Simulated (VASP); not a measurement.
# Si20BH10Cl3 in VASP: further runs

Si20BH10Cl3 is run at these levels: PBE; tasks: single point.

All numbers are computed with VASP 6.6.1; they aren't measurements. Logs are shortened: lines on timing, memory, paths and dates and some standing lists are left out, and cuts for length are marked.

## 1. The cell of the first run

The cell holds a slab with vacuum, 34 atoms: a = 7.679 Å, b = 7.679 Å, c = 21.254 Å, α = 90.00°, β = 90.00°, γ = 90.00°.

## 2. Single point, PBE

INCAR

```
SYSTEM = Si20BH10Cl3
PREC     = Accurate       ! precision mode
ENCUT    = 420            ! plane-wave cutoff, eV
EDIFF    = 1E-6           ! SCF threshold, eV
ISMEAR   = -1             ! smearing method
SIGMA    = 0.05           ! smearing width, eV
LREAL    = Auto         
LASPH    = .TRUE.         ! aspherical terms in the spheres
NELM     = 120            ! most SCF steps
ALGO     = Normal         ! electronic algorithm
ISIF     = 2              ! what is computed and relaxed
LWAVE    = .FALSE.        ! write WAVECAR
LCHARG   = .TRUE.         ! write CHGCAR
GGA      = PE             ! functional
LELF     = .TRUE.         ! ELF
LVHAR    = .TRUE.       
NBANDS   = 80             ! bands
GGA_COMPAT= .FALSE.      
NELMDL   = -8
```

KPOINTS

```
Automatic mesh
0
G
  1 1 1
  0 0 0
```

POSCAR

```
Si20BH10Cl3
1.0
    7.6791800000      0.0000000000      0.0000000000
    0.0000000000      7.6791800000      0.0000000000
    0.0000000000      0.0000000000     21.2543620000
H Si B Cl
10 20 1 3
Direct
    0.4093926695      0.0000000000      0.0470491657
    0.0906086327      0.0000000000      0.0470491657
    0.9093939718      0.0000000000      0.0470491657
    0.5906099349      0.0000000000      0.0470491657
    0.4093926695      0.5000013022      0.0470491657
    0.0906086327      0.5000013022      0.0470491657
    0.9093939718      0.5000013022      0.0470491657
    0.5906099349      0.5000013022      0.0470491657
    0.2499485622      0.4645157426      0.3986522861
    0.7500540422      0.4647371204      0.3983605812
    0.2500006511      0.0000000000      0.0877702186
    0.7500019533      0.0000000000      0.0877702186
    0.2500006511      0.5000013022      0.0877702186
    0.7500019533      0.5000013022      0.0877702186
    0.2500006511      0.2471878508      0.1506326090
    0.7500019533      0.2471097174      0.1506231991
    0.2500006511      0.7509265312      0.1525051658
    0.7500019533      0.7509395534      0.1524957559
   -0.0000260444      0.2524618514      0.2111237213
    0.5000273467      0.2524488292      0.2111284262
   -0.0000260444      0.7520855091      0.2184351617
    0.5000273467      0.7520855091      0.2184351617
   -0.0000260444      0.0096234233      0.2837535185
    0.5000273467      0.0096364456      0.2837582234
    0.0000520889      0.4951440128      0.2737367511
    0.4999492133      0.4951440128      0.2737414560
    0.2500006511      0.0830427207      0.3302145696
    0.7500019533      0.0829385429      0.3303086679
    0.2500006511      0.4105646697      0.3333950932
    0.7500149756      0.4104604919      0.3333245195
    0.8221190283      0.4695944098      0.5573820564
    0.9422229978      0.2767352764      0.5460385026
    0.9284845517      0.6703450108      0.5460573223
    0.5951156243      0.4620675645      0.5460573223
```

Potentials or basis: VASP PAW PBE potentials, release 64 (H, Si, B, Cl).

Run with:

```
> cat potpaw_PBE.64/H/POTCAR potpaw_PBE.64/Si/POTCAR potpaw_PBE.64/B/POTCAR potpaw_PBE.64/Cl/POTCAR > POTCAR
> mpirun -np 1 vasp_gam > vasp.out
```

OUTCAR:

```text
SYSTEM = Si20BH10Cl3
   PREC = Accurate
   ENCUT = 420
   EDIFF = 1E-6
   ISMEAR = -1
   LREAL = Auto
   LASPH = .TRUE.
   NELM = 120
   ISIF = 2
   GGA = PE
   NELMDL = -8

 ion  position               nearest neighbor table
   1  0.409  0.000  0.047-  11 1.50
   2  0.091  0.000  0.047-  11 1.50
   3  0.909  0.000  0.047-  12 1.50
   4  0.591  0.000  0.047-  12 1.50
   5  0.409  0.500  0.047-  13 1.50
   6  0.091  0.500  0.047-  13 1.50
   7  0.909  0.500  0.047-  14 1.50
   8  0.591  0.500  0.047-  14 1.50
   9  0.250  0.465  0.399-  29 1.45
  10  0.750  0.465  0.398-  30 1.44
  11  0.250  0.000  0.088-   1 1.50   2 1.50  15 2.32  17 2.36
  12  0.750  0.000  0.088-   4 1.50   3 1.50  16 2.32  18 2.36
  13  0.250  0.500  0.088-   5 1.50   6 1.50  15 2.36  17 2.37
  14  0.750  0.500  0.088-   8 1.50   7 1.50  16 2.36  18 2.37
  15  0.250  0.247  0.151-  19 2.31  20 2.31  11 2.32  13 2.36
  16  0.750  0.247  0.151-  19 2.31  20 2.31  12 2.32  14 2.36
[... 8 lines left out ...]
  25  0.000  0.495  0.274-  19 2.29  21 2.30  30 2.39  29 2.39
  26  0.500  0.495  0.274-  20 2.29  22 2.30  29 2.39  30 2.39
  27  0.250  0.083  0.330-  24 2.23  23 2.23  29 2.52
  28  0.750  0.083  0.330-  24 2.23  23 2.23  30 2.52
  29  0.250  0.411  0.333-   9 1.45  26 2.39  25 2.39  27 2.52
  30  0.750  0.410  0.333-  10 1.44  25 2.39  26 2.39  28 2.52
  31  0.822  0.470  0.557-  34 1.76  33 1.76  32 1.76
  32  0.942  0.277  0.546-  31 1.76
  33  0.928  0.670  0.546-  31 1.76
  34  0.595  0.462  0.546-  31 1.76

  LATTYP: Found a simple tetragonal cell.
 ALAT       =     7.6791800000
 C/A-ratio  =     2.7677905714

  Lattice vectors:

 A1 = (   7.6791800000,   0.0000000000,   0.0000000000)
 A2 = (   0.0000000000,   7.6791800000,   0.0000000000)
 A3 = (   0.0000000000,   0.0000000000,  21.2543620000)

Analysis of symmetry for initial positions (statically):
=====================================================================
 Subroutine PRICEL returns:
 Original cell was already a primitive cell.

 Routine SETGRP: Setting up the symmetry group for a
 simple tetragonal supercell.

 Subroutine GETGRP returns: Found  1 space group operations
 (whereof  1 operations were pure point group operations)
 out of a pool of 16 trial point group operations.

The static configuration has the point symmetry C_1 .

Analysis of symmetry for dynamics (positions and initial velocities):
=====================================================================
 Subroutine PRICEL returns:
 Original cell was already a primitive cell.

 Routine SETGRP: Setting up the symmetry group for a
 simple tetragonal supercell.

 Subroutine GETGRP returns: Found  1 space group operations
 (whereof  1 operations were pure point group operations)
 out of a pool of 16 trial point group operations.

The dynamic configuration has the point symmetry C_1 .

 Subroutine INISYM returns: Found  1 space group operations
 (whereof  1 operations are pure point group operations),
 and found     1 'primitive' translations

----------------------------------------------------------------------------------------

                                     Primitive cell

  volume of cell :    1253.3656

  direct lattice vectors                    reciprocal lattice vectors
     7.679180000  0.000000000  0.000000000     0.130222237  0.000000000  0.000000000
     0.000000000  7.679180000  0.000000000     0.000000000  0.130222237  0.000000000
     0.000000000  0.000000000 21.254362000     0.000000000  0.000000000  0.047049166

  length of vectors
     7.679180000  7.679180000 21.254362000     0.130222237  0.130222237  0.047049166

  position of ions in fractional coordinates (direct lattice)
     0.409392670  0.000000000  0.047049166
     0.090608633  0.000000000  0.047049166
     0.909393972  0.000000000  0.047049166
     0.590609935  0.000000000  0.047049166
     0.409392670  0.500001302  0.047049166
     0.090608633  0.500001302  0.047049166
[... 26 lines left out ...]
     0.928484552  0.670345011  0.546057322
     0.595115624  0.462067565  0.546057322

  ion indices of the primitive-cell ions
   primitive index   ion index
                 1           1
                 2           2
                 3           3
                 4           4
                 5           5
                 6           6
[... 26 lines left out ...]
                33          33
                34          34

----------------------------------------------------------------------------------------

 KPOINTS: Automatic mesh

Automatic generation of k-mesh.
 Grid dimensions read from file:
 generate k-points for:    1    1    1

 Generating k-lattice:

  Cartesian coordinates                     Fractional coordinates (reciprocal lattice)
     0.130222237  0.000000000  0.000000000     1.000000000  0.000000000  0.000000000
     0.000000000  0.130222237  0.000000000     0.000000000  1.000000000  0.000000000
     0.000000000  0.000000000  0.047049166     0.000000000  0.000000000  1.000000000

  Length of vectors
     0.130222237  0.130222237  0.047049166

  Shift w.r.t. Gamma in fractional coordinates (k-lattice)
     0.000000000  0.000000000  0.000000000

 Subroutine IBZKPT returns following result:
 ===========================================

 Found      1 irreducible k-points:

 Following reciprocal coordinates:
            Coordinates               Weight
  0.000000  0.000000  0.000000      1.000000
   k-points           NKPTS =      1   k-points in BZ     NKDIM =      1   number of bands    NBANDS=     80
   number of dos      NEDOS =    301   number of ions     NIONS =     34
   total plane-waves  NPLWV = 419904
   dimension x,y,z NGX =    54 NGY =   54 NGZ =  144
   dimension x,y,z NGXF=   108 NGYF=  108 NGZF=  288
   ions per type =              10  20   1   3
   NGX,Y,Z   is equivalent  to a cutoff of  11.69, 11.69, 11.26 a.u.
   NGXF,Y,Z  is equivalent  to a cutoff of  23.38, 23.38, 22.53 a.u.
 SYSTEM =  Si20BH10Cl3
   PREC   = accura    normal or accurate (medium, high low for compatibility)
   ISTART =      0    job   : 0-new  1-cont  2-samecut
   ICHARG =      2    charge: 1-file 2-atom 10-const
   ISPIN  =      1    spin polarized calculation?
   LNONCOLLINEAR =      F non collinear calculations
   LSORBIT =      F    spin-orbit coupling
   LASPH  =      T    aspherical Exc in radial PAW
   ENCUT  =  420.0 eV  30.87 Ry    5.56 a.u.  12.83 12.83 35.52*2*pi/ulx,y,z
   NELM   =    120;   NELMIN=  2; NELMDL= -8     # of ELM steps
   EDIFF  = 0.1E-05   stopping-criterion for ELM
   LREAL  =      T    real-space projection
   EDIFFG = 0.1E-04   stopping-criterion for IOM
   NSW    =      0    number of steps for IOM
   IBRION =     -1    ionic relax: 0-MD 1-quasi-New 2-CG
   NFREE  =      0    steps in history (QN), initial steepest desc. (CG)
   ISIF   =      2    stress and relaxation
   ISYM   =      2    0-nonsym 1-usesym 2-fastsym
   POTIM  = 0.5000    time-step for ionic-motion
   TEBEG  =    0.0;   TEEND  =   0.0 temperature during run
   PSTRESS=    0.0 pullay stress
   NELECT =     114.0000    total number of electrons
   NUPDOWN=      -1.0000    fix difference up-down
   EMIN   =  10.00;   EMAX   =-10.00  energy-range for DOS
   EFERMI =   0.00;   METHOD = LEGACY
   ISMEAR =    -1;   SIGMA  =   0.05  broadening in eV -4-tet -1-fermi 0-gaus
   EFERMI_NEDOS =   21; number of points for ismear=-14 and -15
   IALGO  =     38    algorithm
   IMIX   =      4    mixing-type and parameters
     AMIX     =   0.40;   BMIX     =  1.00
     AMIX_MAG =   1.60;   BMIX_MAG =  1.00
  volume/ion in A,a.u.               =      36.86       248.77
  Fermi-wavevector in a.u.,A,eV,Ry     =   0.736236  1.391285  7.374954  0.542044
  Thomas-Fermi vector in A             =   1.829627
   LORBIT       =      0    0 simple, 1 ext, 2 COOP (PROOUT), +10 PAW based schemes
   GGA     = PE    functional components
   LHFCALC =     F    Hartree Fock is set to
   AEXX    =    0.0000 exact exchange contribution
   IVDW    =     0    specifies the selected vdW correction
   LEPSILON=     F    determine dielectric tensor
   LRPA    =     F    only Hartree local field effects (RPA)
 non-spin polarized calculation
  energy-cutoff  :      420.00
  volume of cell :     1253.37
 maximum number of plane-waves:     12250
 NGX is ok and might be reduce to    50
   NGX = 25   NGY = 25   NGZ = 71

 number of electron     114.0000007 magnetization

 Free energy of the ion-electron system (eV)
  ---------------------------------------------------
  ext. energy  EPLUGINS =         0.00000000
  ---------------------------------------------------
  free energy    TOTEN  =      -145.46694927 eV

  energy without entropy =     -145.45967640  energy(sigma->0) =     -145.46331284

 E-fermi :  -0.6050     XC(G=0):  -4.7202

 val. band max:       -0.8621528445   @ k =   0.0000   0.0000   0.0000
 cond. band min:      -0.3486308804   @ k =   0.0000   0.0000   0.0000
 fundamental gap:      0.5135219641
 Fermi energy:        -0.6050207247

 k-point     1 :       0.0000    0.0000    0.0000
  band No.  band energies     occupation
      1     -18.3908      2.00000
      2     -17.1853      2.00000
      3     -17.1780      2.00000
      4     -12.1851      2.00000
      5     -11.0207      2.00000
      6     -10.3818      2.00000
[... 61 lines left out ...]
     68       1.9033      0.00000
     69       1.9821      0.00000
 [bands above 69 left out]

------------------------ aborting loop because EDIFF is reached ----------------------------------------

  FORCE on cell =-STRESS in cart. coord.  units (eV):
  Direction    XX          YY          ZZ          XY          YZ          ZX
  --------------------------------------------------------------------------------------
  -------------------------------------------------------------------------------------
  Total       35.8121895      8.6378847     -2.5496115      0.0109042      3.2605407     -0.0218222
  in kB       45.7787245     11.0418087     -3.2591686      0.0139388      4.1679494     -0.0278954
  external PRESSURE =      17.8537882 kB  Pullay stress =       0.0000000 kB

 VOLUME and BASIS-vectors are now :
 -----------------------------------------------------------------------------
  energy-cutoff  :      420.00
  volume of cell :     1253.37
      direct lattice vectors                 reciprocal lattice vectors
     7.679180000  0.000000000  0.000000000     0.130222237  0.000000000  0.000000000
     0.000000000  7.679180000  0.000000000     0.000000000  0.130222237  0.000000000
     0.000000000  0.000000000 21.254362000     0.000000000  0.000000000  0.047049166

 POSITION                                       TOTAL-FORCE (eV/Angst)
 -----------------------------------------------------------------------------------
      3.14380      0.00000      1.00000        -0.938991     -0.038700      0.098451
      0.69580      0.00000      1.00000         0.938951     -0.038637      0.098643
      6.98340      0.00000      1.00000        -0.938706     -0.038397      0.099099
      4.53540      0.00000      1.00000         0.938518     -0.038377      0.099098
      3.14380      3.83960      1.00000        -1.051149      0.027682      0.134892
      0.69580      3.83960      1.00000         1.050985      0.027697      0.134790
[... 26 lines left out ...]
      7.13000      5.14770     11.60610        -0.127085     -0.238078      0.593168
      4.57000      3.54830     11.60610         0.261186      0.006316      0.601409
 -----------------------------------------------------------------------------------
    total drift:                                0.000776      0.004287      0.002635

  FREE ENERGIE OF THE ION-ELECTRON SYSTEM (eV)
  ---------------------------------------------------
  free  energy   TOTEN  =      -145.4669492727 eV

  energy  without entropy=     -145.4596764017  energy(sigma->0) =     -145.46331284
```

It took 5.6 min on 1 thread of Intel Xeon 8481C, shared host; peak memory 0.84 GiB.

What came out:

```yaml
Free_energy: -145.4669 eV
Largest_force: 1.786 eV/Å
```

Forces on the atoms (eV/Å):
```
H   -0.939 -0.039  0.098
H    0.939 -0.039  0.099
H   -0.939 -0.038  0.099
H    0.939 -0.038  0.099
H   -1.051  0.028  0.135
H    1.051  0.028  0.135
H   -1.051  0.028  0.135
H    1.051  0.028  0.135
H   -0.001  0.323  0.931
H    0.000  0.344  0.985
Si   0.000 -0.152 -0.104
Si   0.000 -0.156 -0.108
Si   0.000  0.008  0.091
Si   0.000  0.004  0.091
Si   0.000  0.143 -0.331
Si  -0.001  0.155 -0.329
Si   0.000 -0.008  0.206
Si   0.000 -0.012  0.206
Si   0.005 -0.244 -0.008
Si  -0.004 -0.244 -0.008
Si   0.003  0.392 -0.036
Si  -0.003  0.393 -0.035
Si   0.000 -0.825 -1.320
Si   0.000 -0.827 -1.320
Si  -0.004 -0.270  1.022
Si   0.004 -0.270  1.023
Si   0.000  1.160  0.625
Si   0.000  1.160  0.626
Si   0.000 -0.506 -1.536
Si   0.002 -0.524 -1.605
B   -0.009  0.022 -1.786
Cl  -0.128  0.208  0.590
Cl  -0.127 -0.238  0.593
Cl   0.261  0.006  0.601
```

Levels at points of the mesh, in eV from the Fermi level:
```csv
k point,band 53,band 54,band 55,band 56,band 57,band 58,band 59,band 60,band 61,band 62
"(0.00, 0.00, 0.00)",-1.06,-0.92,-0.87,-0.47,-0.26,0.26,1.11,1.37,1.39,1.47
```

Caveat: the k points lie up to 0.82 Å⁻¹ apart, too coarse for converged energies, forces and pressures; there is no dipole correction, which matters where the two faces differ.

## 3. Single point, PBE

INCAR

```
PREC = Accurate ; ENCUT = 420
EDIFF = 1E-6 ; ISMEAR = -1
SIGMA = 0.05 ; LREAL = Auto
LASPH = True ; NELM = 120
ALGO = Normal ; ISIF = 2
LWAVE = False ; LCHARG = False
GGA = PE ; NBANDS = 80
GGA_COMPAT = False ; NELMDL = -8
```

KPOINTS

```
Automatic mesh
0
Gamma
  1 1 1
```

POSCAR

```
Si20BH10Cl3
1.0
    7.6791800000      0.0000000000      0.0000000000
    0.0000000000      7.6791800000      0.0000000000
    0.0000000000      0.0000000000     21.2543620000
H Si B Cl
10 20 1 3
Direct
    0.4093926695      0.0000000000      0.0470491657
    0.0906086327      0.0000000000      0.0470491657
    0.9093939718      0.0000000000      0.0470491657
    0.5906099349      0.0000000000      0.0470491657
    0.4093926695      0.5000013022      0.0470491657
    0.0906086327      0.5000013022      0.0470491657
    0.9093939718      0.5000013022      0.0470491657
    0.5906099349      0.5000013022      0.0470491657
    0.2505606067      0.4600621421      0.4032066453
    0.7526584870      0.4682010319      0.4015034655
    0.2500006511      0.0000000000      0.0877702186
    0.7500019533      0.0000000000      0.0877702186
    0.2500006511      0.5000013022      0.0877702186
    0.7500019533      0.5000013022      0.0877702186
    0.2500136733      0.2501048289      0.1455371843
    0.7500149756      0.2502480734      0.1455560040
    0.2500006511      0.7522027091      0.1559115254
    0.7500019533      0.7520985314      0.1559021155
    0.0001432445      0.2476957175      0.2061741491
    0.4999231689      0.2476826953      0.2061929688
    0.0000390667      0.7516948424      0.2207593905
    0.4999882800      0.7517078646      0.2207688003
   -0.0000781333      0.0035029782      0.2749835540
    0.5000794356      0.0034899560      0.2749976687
    0.0001041778      0.4863540118      0.2788133561
    0.4999101467      0.4864191229      0.2788792249
    0.2499876289      0.1046205454      0.3233830307
    0.7500279978      0.1043080121      0.3236653257
    0.2500266956      0.4117106254      0.3359122236
    0.7502754200      0.4112678697      0.3349853550
    0.9026614821      0.4695162765      0.5039953681
    1.0223617626      0.2771259431      0.5131934800
    1.0082326498      0.6697980774      0.5132640538
    0.6761268781      0.4621456978      0.5138427585
```

Potentials or basis: VASP PAW PBE potentials, release 64 (H, Si, B, Cl).

Run with:

```
> cat potpaw_PBE.64/H/POTCAR potpaw_PBE.64/Si/POTCAR potpaw_PBE.64/B/POTCAR potpaw_PBE.64/Cl/POTCAR > POTCAR
> mpirun -np 1 vasp_gam > vasp.out
```

Run time: 4.3 min. Hardware: 1 thread of Intel Xeon 8481C, shared host; peak memory 0.84 GiB.

Results (log left out):

```
Free energy   : -145.5555 eV
Largest force : 1.411 eV/Å
```

Forces in eV/Å, atoms in the order of the input:
```
H   -0.934 -0.127  0.095
H    0.932 -0.125  0.100
H   -0.933 -0.125  0.102
H    0.931 -0.125  0.102
H   -1.008  0.136  0.097
H    1.008  0.134  0.098
H   -1.007  0.133  0.099
H    1.007  0.133  0.099
H    0.009  0.086  0.348
H    0.034  0.016  0.058
Si   0.011 -0.406 -0.250
Si   0.000 -0.398 -0.239
Si   0.002  0.652 -0.152
Si  -0.001  0.657 -0.157
Si  -0.003  0.035  0.367
Si   0.003  0.020  0.375
Si   0.000 -0.171 -0.293
Si   0.003 -0.172 -0.291
Si   0.016  0.363  0.399
Si   0.003  0.360  0.406
Si   0.005 -1.260 -0.287
Si   0.000 -1.257 -0.287
Si  -0.004  1.058  0.587
Si   0.005  1.061  0.594
Si   0.047  0.276 -0.414
Si  -0.048  0.289 -0.371
Si  -0.002 -0.601 -0.020
Si   0.005 -0.620  0.018
Si   0.015 -0.031 -0.819
Si   0.043  0.012 -0.844
B   -0.045  0.021  1.410
Cl  -0.037  0.030 -0.457
Cl  -0.020 -0.052 -0.468
Cl  -0.035 -0.001 -0.002
```

Levels at points of the mesh, in eV from the Fermi level:
```tsv
k point	band 55	band 56	band 57	band 58	band 59	band 60
(0.00, 0.00, 0.00)	-1.03	-0.77	-0.16	0.16	0.87	1.18
```

Caveat: the k points lie up to 0.82 Å⁻¹ apart, too coarse for converged energies, forces and pressures; there is no dipole correction, which matters where the two faces differ.

(Part 1 of 2 ends here.)
